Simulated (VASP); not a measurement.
# NbC (Niobocarbide) (Fm-3m) in VASP: notebook

NbC (Niobocarbide) is run at these levels: PBE; tasks: single point.

Program: VASP 6.6.1. These are calculated values, not measurements. Logs are shortened: lines on timing, memory, paths and dates and some standing lists are left out, and cuts for length are marked.

## Step 1: The cell of the first run

It takes space group Fm-3m (No. 225, cubic). Conventional cell: a = 4.469 Å, b = 4.469 Å, c = 4.469 Å, α = 90.00°, β = 90.00°, γ = 90.00°. Within 3.0 Å of Nb (site symmetry m-3m) lie 6 C at 2.23 Å. C (site symmetry m-3m) has 6 Nb at 2.23 Å within 3.0 Å.

## Step 2: Single point, PBE

INCAR reads:

```
PREC = Accurate
ENCUT = 600
EDIFF = 1E-6
ISMEAR = 0
SIGMA = 0.015
LREAL = F
LASPH = T
NELM = 120
ALGO = Normal
ISIF = 2
LWAVE = F
LCHARG = F
GGA = PE
NBANDS = 16
GGA_COMPAT = F
```

KPOINTS reads:

```
Automatic mesh
0
Gamma
  10 10 10
```

POSCAR reads:

```
NbC
1.0
    0.0000000000      2.2345500000      2.2345500000
    2.2345500000      0.0000000000      2.2345500000
    2.2345500000      2.2345500000      0.0000000000
Nb C
1 1
Direct
    0.0000000000      0.0000000000      0.0000000000
    0.5000000000      0.5000000000      0.5000000000
```

Potentials or basis: VASP PAW PBE potentials, release 64 (Nb_sv, C).

The run is started by

```bash
$ cat potpaw_PBE.64/Nb_sv/POTCAR potpaw_PBE.64/C/POTCAR > POTCAR
$ mpirun -np 1 vasp_std > vasp.out
```

OUTCAR:

```text
PREC = Accurate
   ENCUT = 600
   EDIFF = 1E-6
   ISMEAR = 0
   LREAL = F
   LASPH = T
   NELM = 120
   ISIF = 2
   GGA = PE

 ion  position               nearest neighbor table
   1  0.000  0.000  0.000-   2 2.23   2 2.23   2 2.23   2 2.23   2 2.23   2 2.23
   2  0.500  0.500  0.500-   1 2.23   1 2.23   1 2.23   1 2.23   1 2.23   1 2.23

  LATTYP: Found a face centered cubic cell.
 ALAT       =     4.4691000000

  Lattice vectors:

 A1 = (   0.0000000000,   2.2345500000,   2.2345500000)
 A2 = (   2.2345500000,   0.0000000000,   2.2345500000)
 A3 = (   2.2345500000,   2.2345500000,   0.0000000000)

Analysis of symmetry for initial positions (statically):
=====================================================================
 Subroutine PRICEL returns:
 Original cell was already a primitive cell.

 Routine SETGRP: Setting up the symmetry group for a
 face centered cubic supercell.

 Subroutine GETGRP returns: Found 48 space group operations
 (whereof 48 operations were pure point group operations)
 out of a pool of 48 trial point group operations.

The static configuration has the point symmetry O_h .

Analysis of symmetry for dynamics (positions and initial velocities):
=====================================================================
 Subroutine PRICEL returns:
 Original cell was already a primitive cell.

 Routine SETGRP: Setting up the symmetry group for a
 face centered cubic supercell.

 Subroutine GETGRP returns: Found 48 space group operations
 (whereof 48 operations were pure point group operations)
 out of a pool of 48 trial point group operations.

The dynamic configuration has the point symmetry O_h .

 Subroutine INISYM returns: Found 48 space group operations
 (whereof 48 operations are pure point group operations),
 and found     1 'primitive' translations

----------------------------------------------------------------------------------------

                                     Primitive cell

  volume of cell :      22.3152

  direct lattice vectors                    reciprocal lattice vectors
     0.000000000  2.234550000  2.234550000    -0.223758699  0.223758699  0.223758699
     2.234550000  0.000000000  2.234550000     0.223758699 -0.223758699  0.223758699
     2.234550000  2.234550000  0.000000000     0.223758699  0.223758699 -0.223758699

  length of vectors
     3.160130916  3.160130916  3.160130916     0.387561435  0.387561435  0.387561435

  position of ions in fractional coordinates (direct lattice)
     0.000000000  0.000000000  0.000000000
     0.500000000  0.500000000  0.500000000

  ion indices of the primitive-cell ions
   primitive index   ion index
                 1           1
                 2           2

----------------------------------------------------------------------------------------

 KPOINTS: Automatic mesh

Automatic generation of k-mesh.
 Grid dimensions read from file:
 generate k-points for:   10   10   10

 Generating k-lattice:

  Cartesian coordinates                     Fractional coordinates (reciprocal lattice)
    -0.022375870  0.022375870  0.022375870     0.100000000  0.000000000  0.000000000
     0.022375870 -0.022375870  0.022375870     0.000000000  0.100000000  0.000000000
     0.022375870  0.022375870 -0.022375870     0.000000000  0.000000000  0.100000000

  Length of vectors
     0.038756143  0.038756143  0.038756143

  Shift w.r.t. Gamma in fractional coordinates (k-lattice)
     0.000000000  0.000000000  0.000000000

 Subroutine IBZKPT returns following result:
 ===========================================

 Found     47 irreducible k-points:

 Following reciprocal coordinates:
            Coordinates               Weight
  0.000000  0.000000  0.000000      1.000000
  0.100000  0.000000  0.000000      8.000000
  0.200000  0.000000  0.000000      8.000000
  0.300000  0.000000  0.000000      8.000000
  0.400000  0.000000  0.000000      8.000000
  0.500000  0.000000  0.000000      4.000000
[... 16 lines left out ...]
  0.300000  0.300000  0.000000      6.000000
  0.400000  0.300000  0.000000     24.000000
 [... further k-points ...]
   k-points           NKPTS =     47   k-points in BZ     NKDIM =     47   number of bands    NBANDS=     16
   number of dos      NEDOS =    301   number of ions     NIONS =      2
   total plane-waves  NPLWV =  21952
   dimension x,y,z NGX =    28 NGY =   28 NGZ =   28
   dimension x,y,z NGXF=    56 NGYF=   56 NGZF=   56
   ions per type =               1   1
   NGX,Y,Z   is equivalent  to a cutoff of  14.73, 14.73, 14.73 a.u.
   NGXF,Y,Z  is equivalent  to a cutoff of  29.46, 29.46, 29.46 a.u.
 SYSTEM =  unknown system
   PREC   = accura    normal or accurate (medium, high low for compatibility)
   ISTART =      0    job   : 0-new  1-cont  2-samecut
   ICHARG =      2    charge: 1-file 2-atom 10-const
   ISPIN  =      1    spin polarized calculation?
   LNONCOLLINEAR =      F non collinear calculations
   LSORBIT =      F    spin-orbit coupling
   LASPH  =      T    aspherical Exc in radial PAW
   ENCUT  =  600.0 eV  44.10 Ry    6.64 a.u.   6.31  6.31  6.31*2*pi/ulx,y,z
   NELM   =    120;   NELMIN=  2; NELMDL= -5     # of ELM steps
   EDIFF  = 0.1E-05   stopping-criterion for ELM
   LREAL  =      F    real-space projection
   EDIFFG = 0.1E-04   stopping-criterion for IOM
   NSW    =      0    number of steps for IOM
   IBRION =     -1    ionic relax: 0-MD 1-quasi-New 2-CG
   NFREE  =      0    steps in history (QN), initial steepest desc. (CG)
   ISIF   =      2    stress and relaxation
   ISYM   =      2    0-nonsym 1-usesym 2-fastsym
   POTIM  = 0.5000    time-step for ionic-motion
   TEBEG  =    0.0;   TEEND  =   0.0 temperature during run
   PSTRESS=    0.0 pullay stress
   NELECT =      17.0000    total number of electrons
   NUPDOWN=      -1.0000    fix difference up-down
   EMIN   =  10.00;   EMAX   =-10.00  energy-range for DOS
   EFERMI =   0.00;   METHOD = LEGACY
   ISMEAR =     0;   SIGMA  =   0.01  broadening in eV -4-tet -1-fermi 0-gaus
   EFERMI_NEDOS =   21; number of points for ismear=-14 and -15
   IALGO  =     38    algorithm
   IMIX   =      4    mixing-type and parameters
     AMIX     =   0.40;   BMIX     =  1.00
     AMIX_MAG =   1.60;   BMIX_MAG =  1.00
  volume/ion in A,a.u.               =      11.16        75.30
  Fermi-wavevector in a.u.,A,eV,Ry     =   1.495172  2.825465 30.416346  2.235538
  Thomas-Fermi vector in A             =   2.607351
   LORBIT       =      0    0 simple, 1 ext, 2 COOP (PROOUT), +10 PAW based schemes
   GGA     = PE    functional components
   LHFCALC =     F    Hartree Fock is set to
   AEXX    =    0.0000 exact exchange contribution
   IVDW    =     0    specifies the selected vdW correction
   LEPSILON=     F    determine dielectric tensor
   LRPA    =     F    only Hartree local field effects (RPA)
 non-spin polarized calculation
 Gauss-broadening in eV      SIGMA  =   0.01
  energy-cutoff  :      600.00
  volume of cell :       22.32
 maximum number of plane-waves:       757
 NGX is ok and might be reduce to    28
   NGX = 13   NGY = 13   NGZ = 13

 number of electron      17.0000001 magnetization

 Free energy of the ion-electron system (eV)
  ---------------------------------------------------
  ext. energy  EPLUGINS =         0.00000000
  ---------------------------------------------------
  free energy    TOTEN  =       -20.55481621 eV

  energy without entropy =      -20.55460660  energy(sigma->0) =      -20.55471140

 E-fermi :  12.4198     XC(G=0): -13.0888

 val. band max:       12.4075905711   @ k =  -0.4000   0.4000   0.1000
 cond. band min:      12.6835497574   @ k =  -0.2000   0.2000   0.0000
 fundamental gap:      0.2759591863
 Fermi energy:        12.4197918695

 k-point     1 :       0.0000    0.0000    0.0000
  band No.  band energies     occupation
      1     -43.1833      2.00000
      2     -18.8888      2.00000
      3     -18.8888      2.00000
      4     -18.8888      2.00000
      5      -0.8689      2.00000
      6      11.2725      2.00000
[... 8 lines left out ...]
     15      22.5783      0.00000
     16      34.7927      0.00000

 k-point     2 :       0.1000    0.0000    0.0000
  band No.  band energies     occupation
      1     -43.1732      2.00000
      2     -18.9742      2.00000
      3     -18.8968      2.00000
      4     -18.8968      2.00000
      5      -0.6172      2.00000
      6      10.2989      2.00000
[... 8 lines left out ...]
     15      23.1749      0.00000
     16      33.0679      0.00000

 k-point     3 :       0.2000    0.0000    0.0000
  band No.  band energies     occupation
      1     -43.1466      2.00000
      2     -19.1922      2.00000
      3     -18.9175      2.00000
      4     -18.9175      2.00000
      5       0.0810      2.00000
      6       8.7196      2.00000
[... 8 lines left out ...]
     15      24.5186      0.00000
     16      31.0093      0.00000

 k-point     4 :       0.3000    0.0000    0.0000
  band No.  band energies     occupation
      1     -43.1136      2.00000
      2     -19.4518      2.00000
      3     -18.9430      2.00000
      4     -18.9430      2.00000
      5       1.0789      2.00000
      6       7.1339      2.00000
[... 8 lines left out ...]
     15      25.7814      0.00000
     16      28.3591      0.00000

 k-point     5 :       0.4000    0.0000    0.0000
  band No.  band energies     occupation
      1     -43.0867      2.00000
      2     -19.6545      2.00000
      3     -18.9634      2.00000
      4     -18.9634      2.00000
      5       2.1628      2.00000
      6       5.7489      2.00000
[... 8 lines left out ...]
     15      26.0746      0.00000
     16      26.0746      0.00000

 k-point     6 :       0.5000    0.0000    0.0000
  band No.  band energies     occupation
      1     -43.0764      2.00000
      2     -19.7303      2.00000
      3     -18.9711      2.00000
      4     -18.9711      2.00000
      5       2.8014      2.00000
      6       5.0214      2.00000
[... 8 lines left out ...]
     15      25.0992      0.00000
     16      25.0992      0.00000

 k-point     7 :       0.1000    0.1000    0.0000
  band No.  band energies     occupation
      1     -43.1698      2.00000
      2     -18.9681      2.00000
      3     -18.9165      2.00000
      4     -18.9165      2.00000
      5      -0.5437      2.00000
      6       9.8204      2.00000
[... 8 lines left out ...]
     15      23.3789      0.00000
     16      32.7576      0.00000

 k-point     8 :       0.2000    0.1000    0.0000
  band No.  band energies     occupation
      1     -43.1488      2.00000
      2     -19.1296      2.00000
      3     -18.9468      2.00000
      4     -18.9306      2.00000
      5      -0.0281      2.00000
      6       8.5261      2.00000
[... 8 lines left out ...]
     15      24.5035      0.00000
     16      30.6450      0.00000

 k-point     9 :       0.3000    0.1000    0.0000
  band No.  band energies     occupation
      1     -43.1179      2.00000
      2     -19.3677      2.00000
      3     -18.9759      2.00000
      4     -18.9557      2.00000
      5       0.8051      2.00000
      6       7.3138      2.00000
[... 8 lines left out ...]
     15      25.6227      0.00000
     16      28.5539      0.00000
[... 172 lines left out ...]
 k-point    19 :       0.5000    0.2000    0.0000
  band No.  band energies     occupation
      1     -43.0642      2.00000
      2     -19.6064      2.00000
      3     -19.1393      2.00000
      4     -19.0428      2.00000
      5       1.8094      2.00000
      6       6.2591      2.00000
[... 8 lines left out ...]
     15      25.6335      0.00000
     16      26.9973      0.00000

 k-point    20 :      -0.4000    0.2000    0.0000
  band No.  band energies     occupation
      1     -43.0621      2.00000
      2     -19.6117      2.00000
      3     -19.1838      2.00000
      4     -19.0141      2.00000
      5       2.0715      2.00000
      6       5.9527      2.00000
[... 8 lines left out ...]
     15      25.4601      0.00000
     16      26.7948      0.00000

 k-point    21 :      -0.3000    0.2000    0.0000
  band No.  band energies     occupation
      1     -43.0766      2.00000
      2     -19.5272      2.00000
      3     -19.1810      2.00000
      4     -18.9724      2.00000
      5       1.8428      2.00000
      6       6.1720      2.00000
[... 8 lines left out ...]
     15      25.2355      0.00000
     16      27.0108      0.00000

 k-point    22 :      -0.2000    0.2000    0.0000
  band No.  band energies     occupation
      1     -43.1022      2.00000
      2     -19.4041      2.00000
      3     -19.1096      2.00000
      4     -18.9335      2.00000
      5       1.2147      2.00000
      6       6.9328      2.00000
[... 8 lines left out ...]
     15      25.4066      0.00000
     16      27.1664      0.00000

 k-point    23 :       0.3000    0.3000    0.0000
  band No.  band energies     occupation
      1     -43.0905      2.00000
      2     -19.3920      2.00000
      3     -19.0774      2.00000
      4     -19.0774      2.00000
      5       0.7204      2.00000
      6       7.1670      2.00000
[... 8 lines left out ...]
     15      26.9066      0.00000
     16      27.7984      0.00000

 k-point    24 :       0.4000    0.3000    0.0000
  band No.  band energies     occupation
      1     -43.0692      2.00000
      2     -19.4971      2.00000
      3     -19.1331      2.00000
      4     -19.1073      2.00000
      5       0.8614      2.00000
      6       7.3785      2.00000
[... 8 lines left out ...]
     15      25.2620      0.00000
     16      27.9814      0.00000

 [... further k-points ...]
[... 5 lines left out ...]
  --------------------------------------------------------------------------------------
  -------------------------------------------------------------------------------------
  Total        0.3497804      0.3497804      0.3497804      0.0000000      0.0000000     -0.0000000
  in kB       25.1134151     25.1134151     25.1134151      0.0000000      0.0000000     -0.0000000
  external PRESSURE =      25.1134151 kB  Pullay stress =       0.0000000 kB

 VOLUME and BASIS-vectors are now :
 -----------------------------------------------------------------------------
  energy-cutoff  :      600.00
  volume of cell :       22.32
      direct lattice vectors                 reciprocal lattice vectors
     0.000000000  2.234550000  2.234550000    -0.223758699  0.223758699  0.223758699
     2.234550000  0.000000000  2.234550000     0.223758699 -0.223758699  0.223758699
     2.234550000  2.234550000  0.000000000     0.223758699  0.223758699 -0.223758699

 POSITION                                       TOTAL-FORCE (eV/Angst)
 -----------------------------------------------------------------------------------
      0.00000      0.00000      0.00000        -0.000000      0.000000      0.000000
      2.23455      2.23455      2.23455         0.000000     -0.000000     -0.000000
 -----------------------------------------------------------------------------------
    total drift:                               -0.000000      0.000000      0.000000

  FREE ENERGIE OF THE ION-ELECTRON SYSTEM (eV)
  ---------------------------------------------------
  free  energy   TOTEN  =       -20.5548162066 eV

  energy  without entropy=      -20.5546065995  energy(sigma->0) =      -20.55471140
```

Run time: 11 s. Hardware: 1 thread of Intel Xeon 6975P-C (Granite Rapids), shared host; peak memory 0.17 GiB.

What came out:

* Free energy: -20.5548 eV
* Pressure: 2.5 GPa

(Continued in part 2 of 2.)
